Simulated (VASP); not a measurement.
## Hg: single point with PBEsol

The system is Hg.

```xyz
1
Lattice="-1.5888 1.5888 1.5888 1.5888 -1.5888 1.5888 1.5888 1.5888 -1.5888" Properties=species:S:1:pos:R:3 pbc="T T T"
Hg    0.0000    0.0000    0.0000
```

```json
{
 "Program": "VASP 6.6.1",
 "Task": "single point",
 "Functional": "PBEsol",
 "Potentials or basis": "VASP PAW PBE potentials, release 64 (Hg)",
 "Cutoff": "500 eV",
 "k mesh": "8 × 8 × 8",
 "Occupations": "gaussian, width 0.1 eV",
 "Spin": "no spin polarisation"
}
```

```json
{"Pressure": "61.6 GPa", "Band gap on the k mesh": "zero (bands 6 and 7 overlap by 3.92 eV)"}
```

Levels at points of the mesh, in eV from the Fermi level:
```
           k point  band 3  band 4  band 5  band 6  band 7  band 8  band 9  band 10
(0.00, 0.00, 0.00)   -9.40   -9.40   -7.56   -7.56   15.61   15.61   15.61    22.16
(0.50, 0.00, 0.00)   -7.68   -7.39   -6.12   -3.84   -0.30   10.53   11.60    19.10
(0.50, 0.50, 0.50)   -6.47   -6.47   -6.47    3.48    3.48    3.48    6.52    12.73
```

It took 4.9 s on 1 thread of Intel Xeon 8481C, with other jobs on the host, peak memory 0.13 GiB.

Caveat: the cell stands under pressure; the PAW data sets were made with another functional, which shifts forces and pressure a little; spin-orbit coupling is left out, which moves the levels of the heavy elements.
